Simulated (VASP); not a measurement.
A run of VASP 6.6.1 is set up as follows.

File INCAR:

```
PREC     = Accurate       # precision mode
ENCUT    = 400            # plane-wave cutoff, eV
EDIFF    = 1E-6           # SCF threshold, eV
ISMEAR   = -1             # smearing method
SIGMA    = 0.05           # smearing width, eV
LREAL    = Auto         
LASPH    = True           # aspherical terms in the spheres
NELM     = 120            # most SCF steps
ALGO     = Normal         # electronic algorithm
ISIF     = 2              # what is computed and relaxed
LWAVE    = False          # write WAVECAR
LCHARG   = True           # write CHGCAR
GGA      = PS             # functional
LELF     = True           # ELF
LVHAR    = True         
NBANDS   = 290            # bands
NELECT   = 504.0        
ISYM     = -1           
GGA_COMPAT= False
```

The input KPOINTS:

```
explicit points
1
Reciprocal
  0.25000000   0.25000000   0.25000000 1
```

Contents of POSCAR:

```
Rb32Cl31
1.0
   13.0932160000      0.0000000000      0.0000000000
    0.0000000000     13.0932160000      0.0000000000
    0.0000000000      0.0000000000     13.0932160000
Cl Rb
31 32
Direct
    0.2499500000      0.9997720000      0.0000320000
    0.2499340000      0.9996630000      0.5003740000
    0.2498070000      0.4996130000      0.0002010000
    0.7498910000      0.9999060000      0.9999430000
    0.7495340000      0.0001700000      0.5004150000
    0.7501190000      0.5000510000      0.0004360000
    0.7497740000      0.5005230000      0.4998240000
    0.0008210000      0.2506870000      0.0002650000
    0.0046680000      0.2538680000      0.5002090000
    0.0009530000      0.7484220000      0.0002920000
    0.0038190000      0.7456070000      0.4997680000
    0.4994670000      0.2506910000      0.9998910000
    0.4959550000      0.2540520000      0.4999770000
    0.4988320000      0.7495860000      0.0000930000
    0.4957010000      0.7450650000      0.5000170000
    0.0001930000      0.9999060000      0.2505320000
    0.0004180000      0.9996530000      0.7489130000
    0.0047260000      0.5000710000      0.2550090000
    0.0032950000      0.4997610000      0.7461970000
    0.4982220000      0.0005400000      0.2515670000
    0.4981750000      0.0001720000      0.7491770000
    0.4955230000      0.5004430000      0.2537690000
    0.4951170000      0.5001630000      0.7461110000
    0.2498390000      0.2539660000      0.2543830000
    0.2493350000      0.2539580000      0.7459670000
    0.2494290000      0.7457590000      0.2541110000
    0.2495610000      0.7452810000      0.7453840000
    0.7500630000      0.2508690000      0.2515020000
    0.7498060000      0.2511190000      0.7490440000
    0.7494990000      0.7489850000      0.2508430000
    0.7499390000      0.7488620000      0.7492580000
    0.9995230000      0.0003110000      0.0003660000
    0.9978720000      0.0002410000      0.4996500000
    0.9977170000      0.5000070000      0.9998700000
    0.9848540000      0.4999680000      0.5002660000
    0.5005090000      0.9995430000      0.9997920000
    0.5019900000      0.0004180000      0.5000390000
    0.5021170000      0.5004680000      0.0000490000
    0.5146800000      0.4996930000      0.5013150000
    0.2505100000      0.2478990000      0.9999660000
    0.2498030000      0.2347770000      0.5001400000
    0.2498180000      0.7519980000      0.0006110000
    0.2495950000      0.7647460000      0.4997620000
    0.7494570000      0.2497340000      0.0002590000
    0.7496870000      0.2481190000      0.4994200000
    0.7499450000      0.7510220000      0.9997410000
    0.7496650000      0.7522160000      0.5001710000
    0.2503690000      0.9996950000      0.2477150000
    0.2495970000      0.9998990000      0.7521370000
    0.2497020000      0.5001360000      0.2352860000
    0.2492380000      0.4998570000      0.7652600000
    0.7502050000      0.0004020000      0.2490300000
    0.7504820000      0.0006190000      0.7504910000
    0.7498670000      0.5005040000      0.2480660000
    0.7506730000      0.5002110000      0.7522990000
    0.9989610000      0.2488440000      0.2483000000
    0.9984070000      0.2484800000      0.7514410000
    0.9982930000      0.7511310000      0.2486370000
    0.9983360000      0.7516090000      0.7514230000
    0.5011670000      0.2486590000      0.2488780000
    0.5014920000      0.2481760000      0.7516700000
    0.5017830000      0.7509900000      0.2492180000
    0.5009180000      0.7515210000      0.7511550000
```

Potentials or basis: VASP PAW PBE potentials, release 64 (Cl, Rb_sv).

Run with:

```console
$ cat potpaw_PBE.64/Cl/POTCAR potpaw_PBE.64/Rb_sv/POTCAR > POTCAR
$ mpirun -np 1 vasp_std > vasp.out
```

(1) Predict the largest force.

## Answers

(1) 0.033 eV/Å.

Caveat: the cell carries a net charge on a neutralising background, which shifts energy and pressure; the PAW data sets were made with another functional, which shifts forces and pressure a little.

Timing: the PBEsol single point behind this (63 atoms in its input) took 19 min of wall time on one MPI rank of Intel Xeon Platinum 8488C (Sapphire Rapids). The host was shared with other jobs.
